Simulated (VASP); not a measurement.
Crystal: Sr3AlN3.

```
Sr Al N
1.0
     7.66141    0.00000    0.00000
    -3.83071    6.63498    0.00000
     0.00000    0.00000    5.39586
Sr Al N
6 2 6
Direct
  0.92782 0.64065 0.25000
  0.71283 0.07218 0.25000
  0.35935 0.28718 0.25000
  0.07218 0.35935 0.75000
  0.28718 0.92782 0.75000
  0.64065 0.71283 0.75000
  0.66667 0.33333 0.75000
  0.33333 0.66667 0.25000
  0.89393 0.58950 0.75000
  0.69557 0.10607 0.75000
  0.41050 0.30443 0.75000
  0.10607 0.41050 0.25000
  0.30443 0.89393 0.25000
  0.58950 0.69557 0.25000
```

Base run:

```yaml
Program: VASP 6.6.1
Functional: r2SCAN
Potentials_or_basis: VASP PAW PBE potentials, release 64 (Sr_sv, Al, N)
Cutoff: 520 eV
k_mesh: 4 × 4 × 5
Occupations: fermi-dirac, width 0.02 eV
Spin: no spin polarisation
```

Its results: band gap on the k mesh 0.81 eV; pressure -1.3 GPa.

The run is repeated on the same cell with these changes: functional from r2SCAN to PBE. What comes out?

Band gap on the k mesh 0.50 eV; pressure 0.0 GPa.

Caveats: the PAW data sets were made with another functional, which shifts forces and pressure a little (at least some runs); semilocal functionals underestimate gaps, and a narrow one can read as zero (at least some runs).

A k mesh can miss the band edges.

Of two timed runs behind this (inputs of 14 atoms), the shorter took 7.3 min of wall time and the longer 24 min, on one MPI rank of AMD EPYC 7R43 (Zen 3). Launch command: `mpirun -np 1 vasp_std > vasp.out`. The hosts were shared with other jobs.
